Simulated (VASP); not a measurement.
# TiH (Immm) in VASP: single point with PBE

Aim: the single point of TiH with PBE.

Everything below comes from runs of VASP 6.6.1. Logs are shortened: lines on timing, memory, paths and dates and some standing lists are left out, and cuts for length are marked.

## 1. The cell of the first run

Symmetry: Immm, No. 71, orthorhombic system. Conventional cell: a = 3.500 Å, b = 4.819 Å, c = 5.515 Å, α = 90.00°, β = 90.00°, γ = 90.00°. Within 2.3 Å of Ti (site symmetry mm2) lie 1 H at 1.75 Å and 1 Ti at 2.01 Å. Within 2.3 Å of H (site symmetry mmm) lie 2 H at 1.75 Å. H (site symmetry mmm) has 2 H at 1.75 Å and 2 Ti at 1.75 Å within 2.3 Å.

## 2. Single point, PBE

File INCAR:

```
SYSTEM = TiH
  PREC = Accurate
  ENCUT = 520
  EDIFF = 1E-7
  ISMEAR = 0
  SIGMA = 0.1
  LREAL = .False.
  LASPH = .True.
  NELM = 80
  ALGO = Normal
  ISIF = 2
  LWAVE = .False.
  LCHARG = .True.
  GGA = PE
  LELF = .True.
  LVHAR = .True.
  NBANDS = 21
```

File KPOINTS:

```
regular mesh
0
Gamma
  6 6 6
  0 0 0
```

File POSCAR:

```
TiH
1.0
   -1.7498013000      2.4096929700      2.7575673900
    1.7498013000     -2.4096929700      2.7575673900
    1.7498013000      2.4096929700     -2.7575673900
Ti H
2 2
Direct
    0.3174955600      0.8174955600      0.5000000000
    0.6825044400      0.1825044400      0.5000000000
    0.0000000000      0.0000000000      0.0000000000
    0.0000000000      0.5000000000      0.5000000000
```

Potentials or basis: VASP PAW PBE potentials, release 64 (Ti_sv, H).

Command:

```bash
$ cat potpaw_PBE.64/Ti_sv/POTCAR potpaw_PBE.64/H/POTCAR > POTCAR
$ mpirun -np 1 vasp_std > vasp.out
```

OUTCAR:

```text
SYSTEM = TiH
   PREC = Accurate
   ENCUT = 520
   EDIFF = 1E-7
   ISMEAR = 0
   LREAL = .False.
   LASPH = .True.
   NELM = 80
   ISIF = 2
   GGA = PE

 ion  position               nearest neighbor table
   1  0.317  0.817  0.500-   4 1.75   2 2.01
   2  0.683  0.183  0.500-   4 1.75   1 2.01
   3  0.000  0.000  0.000-
   4  0.000  0.500  0.500-   1 1.75   2 1.75

  LATTYP: Found a body centered orthorhombic cell.
 ALAT       =     3.4996026000
 B/A-ratio  =     1.3771237740
 C/A-ratio  =     1.5759317301

  Lattice vectors:

 A1 = (  -1.7498013000,   2.4096929700,   2.7575673900)
 A2 = (   1.7498013000,  -2.4096929700,   2.7575673900)
 A3 = (   1.7498013000,   2.4096929700,  -2.7575673900)

Analysis of symmetry for initial positions (statically):
=====================================================================
 Subroutine PRICEL returns:
 Original cell was already a primitive cell.

 Routine SETGRP: Setting up the symmetry group for a
 body centered orthorhombic supercell.

 Subroutine GETGRP returns: Found  8 space group operations
 (whereof  8 operations were pure point group operations)
 out of a pool of  8 trial point group operations.

The static configuration has the point symmetry D_2h.

Analysis of symmetry for dynamics (positions and initial velocities):
=====================================================================
 Subroutine PRICEL returns:
 Original cell was already a primitive cell.

 Routine SETGRP: Setting up the symmetry group for a
 body centered orthorhombic supercell.

 Subroutine GETGRP returns: Found  8 space group operations
 (whereof  8 operations were pure point group operations)
 out of a pool of  8 trial point group operations.

The dynamic configuration has the point symmetry D_2h.

 Subroutine INISYM returns: Found  8 space group operations
 (whereof  8 operations are pure point group operations),
 and found     1 'primitive' translations

----------------------------------------------------------------------------------------

                                     Primitive cell

  volume of cell :      46.5090

  direct lattice vectors                    reciprocal lattice vectors
    -1.749801300  2.409692970  2.757567390     0.000000000  0.207495314  0.181319232
     1.749801300 -2.409692970  2.757567390     0.285746730  0.000000000  0.181319232
     1.749801300  2.409692970 -2.757567390     0.285746730  0.207495314  0.000000000

  length of vectors
     4.058645428  4.058645428  4.058645428     0.275555746  0.338419647  0.353136658

  position of ions in fractional coordinates (direct lattice)
     0.317495560  0.817495560  0.500000000
     0.682504440  0.182504440  0.500000000
     0.000000000  0.000000000  0.000000000
     0.000000000  0.500000000  0.500000000

  ion indices of the primitive-cell ions
   primitive index   ion index
                 1           1
                 2           2
                 3           3
                 4           4

----------------------------------------------------------------------------------------

 KPOINTS: regular mesh

Automatic generation of k-mesh.
 Grid dimensions read from file:
 generate k-points for:    6    6    6

 Generating k-lattice:

  Cartesian coordinates                     Fractional coordinates (reciprocal lattice)
     0.000000000  0.034582552  0.030219872     0.166666667  0.000000000  0.000000000
     0.047624455  0.000000000  0.030219872     0.000000000  0.166666667  0.000000000
     0.047624455  0.034582552  0.000000000     0.000000000  0.000000000  0.166666667

  Length of vectors
     0.045925958  0.056403275  0.058856110

  Shift w.r.t. Gamma in fractional coordinates (k-lattice)
     0.000000000  0.000000000  0.000000000

 Subroutine IBZKPT returns following result:
 ===========================================

 Found     46 irreducible k-points:

 Following reciprocal coordinates:
            Coordinates               Weight
  0.000000  0.000000  0.000000      1.000000
  0.166667  0.000000  0.000000      4.000000
  0.333333  0.000000  0.000000      4.000000
  0.500000  0.000000 -0.000000      2.000000
  0.000000  0.166667  0.000000      4.000000
  0.166667  0.166667  0.000000      8.000000
[... 16 lines left out ...]
 -0.166667  0.166667  0.166667      2.000000
  0.166667  0.333333  0.166667      4.000000
 [... further k-points ...]
   k-points           NKPTS =     46   k-points in BZ     NKDIM =     46   number of bands    NBANDS=     21
   number of dos      NEDOS =    301   number of ions     NIONS =      4
   total plane-waves  NPLWV =  27000
   dimension x,y,z NGX =    30 NGY =   30 NGZ =   30
   dimension x,y,z NGXF=    60 NGYF=   60 NGZF=   60
   ions per type =               2   2
   NGX,Y,Z   is equivalent  to a cutoff of  12.29, 12.29, 12.29 a.u.
   NGXF,Y,Z  is equivalent  to a cutoff of  24.58, 24.58, 24.58 a.u.
 SYSTEM =  TiH
   PREC   = accura    normal or accurate (medium, high low for compatibility)
   ISTART =      0    job   : 0-new  1-cont  2-samecut
   ICHARG =      2    charge: 1-file 2-atom 10-const
   ISPIN  =      1    spin polarized calculation?
   LNONCOLLINEAR =      F non collinear calculations
   LSORBIT =      F    spin-orbit coupling
   LASPH  =      T    aspherical Exc in radial PAW
   ENCUT  =  520.0 eV  38.22 Ry    6.18 a.u.   7.55  7.55  7.55*2*pi/ulx,y,z
   NELM   =     80;   NELMIN=  2; NELMDL= -5     # of ELM steps
   EDIFF  = 0.1E-06   stopping-criterion for ELM
   LREAL  =      F    real-space projection
   EDIFFG = 0.1E-05   stopping-criterion for IOM
   NSW    =      0    number of steps for IOM
   IBRION =     -1    ionic relax: 0-MD 1-quasi-New 2-CG
   NFREE  =      0    steps in history (QN), initial steepest desc. (CG)
   ISIF   =      2    stress and relaxation
   ISYM   =      2    0-nonsym 1-usesym 2-fastsym
   POTIM  = 0.5000    time-step for ionic-motion
   TEBEG  =    0.0;   TEEND  =   0.0 temperature during run
   PSTRESS=    0.0 pullay stress
   NELECT =      26.0000    total number of electrons
   NUPDOWN=      -1.0000    fix difference up-down
   EMIN   =  10.00;   EMAX   =-10.00  energy-range for DOS
   EFERMI =   0.00;   METHOD = LEGACY
   ISMEAR =     0;   SIGMA  =   0.10  broadening in eV -4-tet -1-fermi 0-gaus
   EFERMI_NEDOS =   21; number of points for ismear=-14 and -15
   IALGO  =     38    algorithm
   IMIX   =      4    mixing-type and parameters
     AMIX     =   0.40;   BMIX     =  1.00
     AMIX_MAG =   1.60;   BMIX_MAG =  1.00
  volume/ion in A,a.u.               =      11.63        78.46
  Fermi-wavevector in a.u.,A,eV,Ry     =   1.348612  2.548508 24.745663  1.818755
  Thomas-Fermi vector in A             =   2.476267
   LORBIT       =      0    0 simple, 1 ext, 2 COOP (PROOUT), +10 PAW based schemes
   GGA     = PE    functional components
   LHFCALC =     F    Hartree Fock is set to
   AEXX    =    0.0000 exact exchange contribution
   IVDW    =     0    specifies the selected vdW correction
   LEPSILON=     F    determine dielectric tensor
   LRPA    =     F    only Hartree local field effects (RPA)
 non-spin polarized calculation
 Gauss-broadening in eV      SIGMA  =   0.10
  energy-cutoff  :      520.00
  volume of cell :       46.51
 maximum number of plane-waves:      1269
   NGX = 15   NGY = 15   NGZ = 15

 number of electron      26.0000010 magnetization

 Free energy of the ion-electron system (eV)
  ---------------------------------------------------
  ext. energy  EPLUGINS =         0.00000000
  ---------------------------------------------------
  free energy    TOTEN  =       -18.72899876 eV

  energy without entropy =      -18.69788598  energy(sigma->0) =      -18.71344237

 E-fermi :   6.0031     XC(G=0): -10.5935

 val. band max:        6.0016100540   @ k =   0.3333   0.3333   0.1667
 cond. band min:       6.0112130781   @ k =  -0.3333   0.1667  -0.0000
 fundamental gap:      0.0096030241
 Fermi energy:         6.0030976077

 k-point     1 :       0.0000    0.0000    0.0000
  band No.  band energies     occupation
      1     -50.7940      2.00000
      2     -49.9739      2.00000
      3     -28.0879      2.00000
      4     -26.8687      2.00000
      5     -26.8275      2.00000
      6     -26.5950      2.00000
[... 13 lines left out ...]
     20      10.1973      0.00000
     21      10.8737      0.00000

 k-point     2 :       0.1667    0.0000    0.0000
  band No.  band energies     occupation
      1     -50.7884      2.00000
      2     -49.9798      2.00000
      3     -28.0798      2.00000
      4     -26.8828      2.00000
      5     -26.8667      2.00000
      6     -26.5583      2.00000
[... 13 lines left out ...]
     20       9.8456      0.00000
     21      11.5540      0.00000

 k-point     3 :       0.3333    0.0000    0.0000
  band No.  band energies     occupation
      1     -50.7767      2.00000
      2     -49.9920      2.00000
      3     -28.0632      2.00000
      4     -26.9267      2.00000
      5     -26.9084      2.00000
      6     -26.5038      2.00000
[... 13 lines left out ...]
     20       9.7381      0.00000
     21      10.9082      0.00000

 k-point     4 :       0.5000    0.0000   -0.0000
  band No.  band energies     occupation
      1     -50.7708      2.00000
      2     -49.9982      2.00000
      3     -28.0545      2.00000
      4     -26.9521      2.00000
      5     -26.9202      2.00000
      6     -26.4814      2.00000
[... 13 lines left out ...]
     20      10.2018      0.00000
     21      10.3341      0.00000

 k-point     5 :       0.0000    0.1667    0.0000
  band No.  band energies     occupation
      1     -50.7873      2.00000
      2     -49.9790      2.00000
      3     -28.0779      2.00000
      4     -26.8988      2.00000
      5     -26.8649      2.00000
      6     -26.5569      2.00000
[... 13 lines left out ...]
     20       9.8618      0.00000
     21      11.5913      0.00000

 k-point     6 :       0.1667    0.1667    0.0000
  band No.  band energies     occupation
      1     -50.7784      2.00000
      2     -49.9883      2.00000
      3     -28.0597      2.00000
      4     -26.9268      2.00000
      5     -26.9122      2.00000
      6     -26.5086      2.00000
[... 13 lines left out ...]
     20      10.1681      0.00000
     21      11.5047      0.00000

 k-point     7 :       0.3333    0.1667   -0.0000
  band No.  band energies     occupation
      1     -50.7699      2.00000
      2     -49.9972      2.00000
      3     -28.0526      2.00000
      4     -26.9612      2.00000
      5     -26.9391      2.00000
      6     -26.4776      2.00000
[... 13 lines left out ...]
     20      10.3286      0.00000
     21      10.7799      0.00000
[... 291 lines left out ...]
      1     -50.7692      2.00000
      2     -49.9915      2.00000
      3     -28.0910      2.00000
      4     -27.0747      2.00000
      5     -26.8576      2.00000
      6     -26.5934      2.00000
[... 13 lines left out ...]
     20      10.5452      0.00000
     21      10.5593      0.00000

 k-point    21 :       0.1667    0.1667    0.1667
  band No.  band energies     occupation
      1     -50.7709      2.00000
      2     -49.9921      2.00000
      3     -28.0592      2.00000
      4     -26.9940      2.00000
      5     -26.9213      2.00000
      6     -26.5187      2.00000
[... 13 lines left out ...]
     20      10.6738      0.00000
     21      11.1278      0.00000

 k-point    22 :       0.3333    0.1667    0.1667
  band No.  band energies     occupation
      1     -50.7677      2.00000
      2     -49.9955      2.00000
      3     -28.0492      2.00000
      4     -26.9829      2.00000
      5     -26.9634      2.00000
      6     -26.4830      2.00000
[... 13 lines left out ...]
     20      10.2886      0.00000
     21      11.0949      0.00000

 k-point    23 :      -0.1667    0.1667    0.1667
  band No.  band energies     occupation
      1     -50.7806      2.00000
      2     -49.9819      2.00000
      3     -28.0884      2.00000
      4     -26.9432      2.00000
      5     -26.8851      2.00000
      6     -26.5338      2.00000
[... 13 lines left out ...]
     20      10.6784      0.00000
     21      10.7603      0.00000

 k-point    24 :       0.1667    0.3333    0.1667
  band No.  band energies     occupation
      1     -50.7666      2.00000
      2     -49.9946      2.00000
      3     -28.0476      2.00000
      4     -26.9982      2.00000
      5     -26.9615      2.00000
      6     -26.4948      2.00000
[... 13 lines left out ...]
     20      10.6871      0.00000
     21      10.9457      0.00000

 [... further k-points ...]

------------------------ aborting loop because EDIFF is reached ----------------------------------------

  FORCE on cell =-STRESS in cart. coord.  units (eV):
  Direction    XX          YY          ZZ          XY          YZ          ZX
  --------------------------------------------------------------------------------------
  -------------------------------------------------------------------------------------
  Total       -1.8573675     -0.9753795     -0.7595619     -0.0000000      0.0000000      0.0000000
  in kB      -63.9840687    -33.6006459    -26.1659910     -0.0000000      0.0000000      0.0000000
  external PRESSURE =     -41.2502352 kB  Pullay stress =       0.0000000 kB

 VOLUME and BASIS-vectors are now :
 -----------------------------------------------------------------------------
  energy-cutoff  :      520.00
  volume of cell :       46.51
      direct lattice vectors                 reciprocal lattice vectors
    -1.749801300  2.409692970  2.757567390     0.000000000  0.207495314  0.181319232
     1.749801300 -2.409692970  2.757567390     0.285746730  0.000000000  0.181319232
     1.749801300  2.409692970 -2.757567390     0.285746730  0.207495314  0.000000000

 POSITION                                       TOTAL-FORCE (eV/Angst)
 -----------------------------------------------------------------------------------
      1.74980      0.00000      1.75103        -0.000000     -0.000000     -2.092168
      0.00000      2.40969      1.00654         0.000000      0.000000      2.092168
      0.00000      0.00000      0.00000        -0.000000      0.000000      0.000000
      1.74980      0.00000      0.00000        -0.000000      0.000000     -0.000000
 -----------------------------------------------------------------------------------
    total drift:                               -0.000000     -0.000000      0.000000

  FREE ENERGIE OF THE ION-ELECTRON SYSTEM (eV)
  ---------------------------------------------------
  free  energy   TOTEN  =       -18.7289987620 eV

  energy  without entropy=      -18.6978859776  energy(sigma->0) =      -18.71344237
```

Wall time 34 s (1 thread of AMD EPYC 7R13 (Zen 3), shared host); peak memory 0.16 GiB.

Results:

```yaml
Free_energy: -18.7290 eV
Pressure: -4.1 GPa
Largest_force: 2.092 eV/Å
Band_gap_on_the_k_mesh: zero (band 13 reaches 6.38 eV, above the bottom of band 14 at 5.70 eV)
```

Forces on the atoms (eV/Å):
```
Ti   0.000  0.000 -2.092
Ti   0.000  0.000  2.092
H    0.000  0.000  0.000
H    0.000  0.000  0.000
```

Stress tensor (GPa, compression positive):
```
-6.40  0.00  0.00
 0.00 -3.36  0.00
 0.00  0.00 -2.62
```

Caveat: the k points lie up to 0.37 Å⁻¹ apart; forces of over 1 eV/Å act on the atoms, so gaps and moduli don't describe the material at rest.
